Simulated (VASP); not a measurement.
Wanted: the native input for a VASP 6.6.1 run.

```yaml
Task: relaxation of the atoms
Functional: PBE
Dispersion: D3(BJ)
Potentials_or_basis: VASP PAW PBE potentials, release 64 (B, P, Ga_d, N)
Cutoff: 520 eV
k_mesh: 9 × 9 × 1
Occupations: gaussian, width 0.05 eV
Spin: no spin polarisation
Dipole_correction: yes
Atoms_held_fixed_from_0: "[0]"
Further_INCAR_settings: ALGO = Normal; EDIFF = 1e-07; NELMDL = -8; IBRION = 2; EDIFFG = -0.003; NSW = 40
Atoms_held_along_some_axes_from_0: atom 1 along a and b; atom 2 along a and b; atom 3 along a and b
```

The structure of GaBPN lies in POSCAR:

```
GaBPN
1.0
    3.2063209334      0.0000000000      0.0000000000
   -1.6031604667      2.7767553810      0.0000000000
    0.0000000000      0.0000000000     17.5000000000
B P Ga N
1 1 1 1
Selective dynamics
Direct
    0.3333333333      0.6666666667      0.2571428571  F F F
    0.6666666667      0.3333333333      0.2573930267  F F T
    1.0000000000      1.0000000000      0.4618987428  F F T
    0.6666666667      1.3333333333      0.4628567166  F F T
```

This cell differs from its parent crystal: layers slid over each other.

These files were run (other wordings do the same):

INCAR

```
SYSTEM = GaBPN
PREC     = Accurate       ! precision mode
ENCUT    = 520            ! plane-wave cutoff, eV
EDIFF    = 1E-7           ! SCF threshold, eV
ISMEAR   = 0              ! smearing method
SIGMA    = 0.05           ! smearing width, eV
LREAL    = .False.        ! projectors in reciprocal space
LASPH    = .True.         ! aspherical terms in the spheres
NELM     = 120            ! most SCF steps
ALGO     = Normal         ! electronic algorithm
ISIF     = 2              ! what is computed and relaxed
LWAVE    = .False.        ! write WAVECAR
LCHARG   = .False.        ! write CHGCAR
LDIPOL   = .True.       
IDIPOL   = 3            
DIPOL    = 0.5 0.5 0.360
GGA      = PE             ! functional
IVDW     = 12             ! dispersion correction
IBRION   = 2              ! ionic algorithm
NSW      = 40             ! ionic steps
EDIFFG   = -0.003         ! ionic threshold
GGA_COMPAT= .False.      
NELMIN   = 4            
NELMDL   = -8
```

KPOINTS

```
Automatic mesh
0
Gamma
  9 9 1
  0 0 0
```

Potentials or basis: VASP PAW PBE potentials, release 64 (B, P, Ga_d, N).

The run is started by

```bash
$ cat potpaw_PBE.64/B/POTCAR potpaw_PBE.64/P/POTCAR potpaw_PBE.64/Ga_d/POTCAR potpaw_PBE.64/N/POTCAR > POTCAR
$ mpirun -np 1 vasp_std > vasp.out
```

It gave:

```json
{"Energy gained by relaxing": "1.1 meV/atom", "Ionic steps": "18", "Band gap on the k mesh": "0.65 eV", "Dispersion energy per atom": "-0.150 eV"}
```

Caveat: the cell differs from its parent crystal (layers slid over each other); semilocal functionals underestimate gaps, and a narrow one can read as zero.

Run time: 6.2 min on 1 thread of Oxide Virtual Turin-like Processor, with other jobs on the host, peak memory 0.27 GiB.
